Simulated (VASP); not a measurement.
# AlC (P-3m1) in VASP: notebook

The runs below take AlC through single point, with PBE.

Program: VASP 6.6.1. These are calculated values, not measurements. Logs are shortened: lines on timing, memory, paths and dates and some standing lists are left out, and cuts for length are marked.

**1. The cell of the first run**

It takes space group P-3m1 (No. 164, trigonal). Conventional cell: a = 3.127 Å, b = 3.127 Å, c = 5.784 Å, α = 90.00°, β = 90.00°, γ = 120.00°. Al (site symmetry 3m) has 3 C at 2.07 Å within 2.7 Å. C (site symmetry 3m) has 1 C at 1.35 Å within 1.8 Å.

**2. Single point, PBE**

File INCAR:

```
PREC     = Accurate       # precision mode
ENCUT    = 600            # plane-wave cutoff, eV
EDIFF    = 1E-6           # SCF threshold, eV
ISMEAR   = 0              # smearing method
SIGMA    = 0.2            # smearing width, eV
LREAL    = False          # projectors in reciprocal space
LASPH    = True           # aspherical terms in the spheres
NELM     = 120            # most SCF steps
ALGO     = Normal         # electronic algorithm
ISIF     = 2              # what is computed and relaxed
LWAVE    = False          # write WAVECAR
LCHARG   = False          # write CHGCAR
GGA      = PE             # functional
NBANDS   = 15             # bands
GGA_COMPAT= False
```

File KPOINTS:

```
Automatic mesh
0
Gamma
  7 7 3
```

File POSCAR:

```
AlC
1.0
    3.1272155867      0.0000000000      0.0000000000
   -1.5636077933      2.7082481412      0.0000000000
    0.0000000000      0.0000000000      5.7843174126
Al C
2 2
Direct
    0.6666666667      0.3333333333      0.7072790857
    0.3333333333      0.6666666667      0.2927209143
    0.0000000000      0.0000000000      0.1171193914
    0.0000000000      0.0000000000      0.8828806086
```

Potentials or basis: VASP PAW PBE potentials, release 64 (Al, C).

Run with:

```bash
$ cat potpaw_PBE.64/Al/POTCAR potpaw_PBE.64/C/POTCAR > POTCAR
$ mpirun -np 1 vasp_std > vasp.out
```

OUTCAR:

```text
PREC = Accurate
   ENCUT = 600
   EDIFF = 1E-6
   ISMEAR = 0
   LREAL = False
   LASPH = True
   NELM = 120
   ISIF = 2
   GGA = PE

 ion  position               nearest neighbor table
   1  0.667  0.333  0.707-   4 2.07   4 2.07   4 2.07   2 3.00   2 3.00   2 3.00
   2  0.333  0.667  0.293-   3 2.07   3 2.07   3 2.07   1 3.00   1 3.00   1 3.00
   3  0.000  0.000  0.117-   4 1.35   2 2.07   2 2.07   2 2.07
   4  0.000  0.000  0.883-   3 1.35   1 2.07   1 2.07   1 2.07

  LATTYP: Found a hexagonal cell.
 ALAT       =     3.1272155867
 C/A-ratio  =     1.8496701785

  Lattice vectors:

 A1 = (   3.1272155867,   0.0000000000,   0.0000000000)
 A2 = (  -1.5636077933,   2.7082481412,   0.0000000000)
 A3 = (   0.0000000000,   0.0000000000,   5.7843174126)

Analysis of symmetry for initial positions (statically):
=====================================================================
 Subroutine PRICEL returns:
 Original cell was already a primitive cell.

 Routine SETGRP: Setting up the symmetry group for a
 hexagonal supercell.

 Subroutine GETGRP returns: Found 12 space group operations
 (whereof 12 operations were pure point group operations)
 out of a pool of 24 trial point group operations.

The static configuration has the point symmetry D_3d.

Analysis of symmetry for dynamics (positions and initial velocities):
=====================================================================
 Subroutine PRICEL returns:
 Original cell was already a primitive cell.

 Routine SETGRP: Setting up the symmetry group for a
 hexagonal supercell.

 Subroutine GETGRP returns: Found 12 space group operations
 (whereof 12 operations were pure point group operations)
 out of a pool of 24 trial point group operations.

The dynamic configuration has the point symmetry D_3d.

 Subroutine INISYM returns: Found 12 space group operations
 (whereof 12 operations are pure point group operations),
 and found     1 'primitive' translations

----------------------------------------------------------------------------------------

                                     Primitive cell

  volume of cell :      48.9890

  direct lattice vectors                    reciprocal lattice vectors
     3.127215587  0.000000000  0.000000000     0.319773285  0.184621192  0.000000000
    -1.563607793  2.708248141  0.000000000     0.000000000  0.369242384  0.000000000
     0.000000000  0.000000000  5.784317413     0.000000000  0.000000000  0.172881246

  length of vectors
     3.127215587  3.127215587  5.784317413     0.369242384  0.369242384  0.172881246
[... 94 lines left out ...]
   EFERMI =   0.00;   METHOD = LEGACY
   ISMEAR =     0;   SIGMA  =   0.20  broadening in eV -4-tet -1-fermi 0-gaus
   EFERMI_NEDOS =   21; number of points for ismear=-14 and -15
   IALGO  =     38    algorithm
   IMIX   =      4    mixing-type and parameters
     AMIX     =   0.40;   BMIX     =  1.00
     AMIX_MAG =   1.60;   BMIX_MAG =  1.00
  volume/ion in A,a.u.               =      12.25        82.65
  Fermi-wavevector in a.u.,A,eV,Ry     =   1.078329  2.037747 15.820772  1.162794
  Thomas-Fermi vector in A             =   2.214265
   LORBIT       =      0    0 simple, 1 ext, 2 COOP (PROOUT), +10 PAW based schemes
   GGA     = PE    functional components
   LHFCALC =     F    Hartree Fock is set to
   AEXX    =    0.0000 exact exchange contribution
   IVDW    =     0    specifies the selected vdW correction
   LEPSILON=     F    determine dielectric tensor
   LRPA    =     F    only Hartree local field effects (RPA)
 non-spin polarized calculation
 Gauss-broadening in eV      SIGMA  =   0.20
  energy-cutoff  :      600.00
  volume of cell :       48.99
 maximum number of plane-waves:      1649
 NGX is ok and might be reduce to    28

 number of electron      14.0000000 magnetization

 Free energy of the ion-electron system (eV)
  ---------------------------------------------------
  ext. energy  EPLUGINS =         0.00000000
  ---------------------------------------------------
  free energy    TOTEN  =       -24.49333808 eV

  energy without entropy =      -24.45908421  energy(sigma->0) =      -24.47621114

 E-fermi :   6.9025     XC(G=0): -10.4785

 val. band max:        6.8004649857   @ k =   0.2857   0.1429   0.3333
 cond. band min:       6.9228834277   @ k =  -0.1429   0.4286   0.3333
 fundamental gap:      0.1224184419
 Fermi energy:         6.9024750617

 k-point     1 :       0.0000    0.0000    0.0000
  band No.  band energies     occupation
      1      -8.8122      2.00000
      2      -3.4837      2.00000
      3      -1.9144      2.00000
      4       4.6748      2.00000
      5       4.6914      2.00000
      6       4.6914      2.00000
      7       9.6320      0.00000
      8       9.6320      0.00000
      9      10.7505      0.00000
     10      12.2237      0.00000
     11      15.0749      0.00000
     12      15.0749      0.00000
     13      15.7466      0.00000
     14      17.8259      0.00000
[... 329 lines left out ...]
      2      -1.2204      2.00000
      3       0.1386      2.00000
      4       1.3667      2.00000
      5       2.1833      2.00000
      6       3.1630      2.00000
      7       4.5602      2.00000
      8       7.1688      0.05964
      9       8.8532      0.00000
     10       9.6798      0.00000
     11      12.6345      0.00000
     12      13.5144      0.00000
     13      16.6201      0.00000
     14      17.0743      0.00000
     15      17.6057      0.00000

------------------------ aborting loop because EDIFF is reached ----------------------------------------

  FORCE on cell =-STRESS in cart. coord.  units (eV):
  Direction    XX          YY          ZZ          XY          YZ          ZX
  --------------------------------------------------------------------------------------
  -------------------------------------------------------------------------------------
  Total       -0.0063722     -0.0063722     -0.1953032     -0.0000000      0.0000000      0.0000000
  in kB       -0.2084018     -0.2084018     -6.3873623     -0.0000000      0.0000000      0.0000000
  external PRESSURE =      -2.2680553 kB  Pullay stress =       0.0000000 kB

 VOLUME and BASIS-vectors are now :
 -----------------------------------------------------------------------------
  energy-cutoff  :      600.00
  volume of cell :       48.99
      direct lattice vectors                 reciprocal lattice vectors
     3.127215587  0.000000000  0.000000000     0.319773285  0.184621192  0.000000000
    -1.563607793  2.708248141  0.000000000     0.000000000  0.369242384  0.000000000
     0.000000000  0.000000000  5.784317413     0.000000000  0.000000000  0.172881246

 POSITION                                       TOTAL-FORCE (eV/Angst)
 -----------------------------------------------------------------------------------
      1.56361      0.90275      4.09113        -0.000000     -0.000000      0.015351
     -0.00000      1.80550      1.69319        -0.000000     -0.000000     -0.015351
      0.00000      0.00000      0.67746        -0.000000     -0.000000      0.009836
      0.00000      0.00000      5.10686         0.000000      0.000000     -0.009836
 -----------------------------------------------------------------------------------
    total drift:                               -0.000000      0.000000      0.000000

  FREE ENERGIE OF THE ION-ELECTRON SYSTEM (eV)
  ---------------------------------------------------
  free  energy   TOTEN  =       -24.4933380752 eV

  energy  without entropy=      -24.4590842124  energy(sigma->0) =      -24.47621114
```

stdout:

```text
POSCAR found type information on POSCAR AlC
 POSCAR found :  2 types and       4 ions
 scaLAPACK will be used
 LDA part: xc-table for (Slater+PW92), standard interpolation
 POSCAR, INCAR and KPOINTS ok, starting setup
 FFT: planning ... GRIDC
 FFT: planning ... GRID_SOFT
 FFT: planning ... GRID
 WAVECAR not read
 entering main loop
```

It took 14 s on 1 thread of Intel Xeon (Emerald Rapids), shared host; peak memory 0.18 GiB.

Results:

* Free energy: -24.4933 eV
* Pressure: -0.2 GPa
* Largest force: 0.015 eV/Å
* Band gap on the k mesh: zero (bands 7 and 8 overlap by 3.85 eV)

Forces in eV/Å, atoms in the order of the input:
```
Al   0.000  0.000  0.015
Al   0.000  0.000 -0.015
C    0.000  0.000  0.010
C    0.000  0.000 -0.010
```

Levels at points of the mesh, in eV from the Fermi level:
| k point | band 5 | band 6 | band 7 | band 8 | band 9 | band 10 |
| --- | --- | --- | --- | --- | --- | --- |
| (0.00, 0.00, 0.00) | -2.21 | -2.21 | 2.73 | 2.73 | 3.85 | 5.32 |

Caveat: the k points lie up to 0.36 Å⁻¹ apart, too coarse for converged energies and pressures of a metal.

**3. Single point, PBE**

This run uses another cell than the first one, of 12.17 Å³/atom.

File INCAR:

```
ALGO     = Normal         # electronic algorithm
EDIFF    = 1E-6           # SCF threshold, eV
ENCUT    = 600            # plane-wave cutoff, eV
GGA      = PE             # functional
GGA_COMPAT= False        
ISIF     = 2              # what is computed and relaxed
ISMEAR   = 0              # smearing method
LASPH    = True           # aspherical terms in the spheres
LCHARG   = False          # write CHGCAR
LREAL    = False          # projectors in reciprocal space
LWAVE    = False          # write WAVECAR
NBANDS   = 15             # bands
NELM     = 120            # most SCF steps
PREC     = Accurate       # precision mode
SIGMA    = 0.1            # smearing width, eV
```

File KPOINTS:

```
k-points
0
Gamma
  6 6 4
```

File POSCAR:

```
AlC
1.0
    3.1145468009      0.0000000000      0.0000000000
   -1.5572734004      2.6972766509      0.0000000000
    0.0000000000      0.0000000000      5.7967831463
Al C
2 2
Direct
    0.6666666667      0.3333333333      0.7039578617
    0.3333333333      0.6666666667      0.2960421383
    0.0000000000      0.0000000000      0.1158532963
    0.0000000000      0.0000000000      0.8841467037
```

Potentials or basis: VASP PAW PBE potentials, release 64 (Al, C).

Run with:

```bash
$ cat potpaw_PBE.64/Al/POTCAR potpaw_PBE.64/C/POTCAR > POTCAR
$ mpirun -np 1 vasp_std > vasp.out
```

Wall time 16 s (1 thread of Intel Xeon (Emerald Rapids), shared host); peak memory 0.18 GiB.

Results (log left out):

```yaml
Free_energy: -24.5281 eV
Pressure: 0.0 GPa
Largest_force: 0.050 eV/Å
Band_gap_on_the_k_mesh: zero (bands 7 and 8 overlap by 3.63 eV)
```

Forces on the atoms (eV/Å):
```
Al   0.000  0.000  0.012
Al   0.000  0.000 -0.012
C    0.000  0.000  0.050
C    0.000  0.000 -0.050
```

Stress tensor (GPa, compression positive):
```
-0.07  0.00  0.00
 0.00 -0.07  0.00
 0.00  0.00  0.01
```

Levels at points of the mesh, in eV from the Fermi level:
```
           k point  band 5  band 6  band 7  band 8  band 9  band 10
(0.00, 0.00, 0.00)   -2.05   -2.05    3.00    3.00    3.91     5.63
(0.50, 0.00, 0.00)   -3.26   -3.21   -2.13    0.93    1.60     4.56
(0.00, 0.00, 0.50)   -2.02   -2.02    2.87    2.87    5.10     6.06
(0.50, 0.00, 0.50)   -4.77   -3.17   -0.16    0.71    1.26     4.17
```

Caveat: the k points lie up to 0.39 Å⁻¹ apart, too coarse for converged energies and pressures of a metal.

(Part 1 of 2 ends here.)

The gap in the log of VASP goes by the Fermi energy; the results here count the filled bands.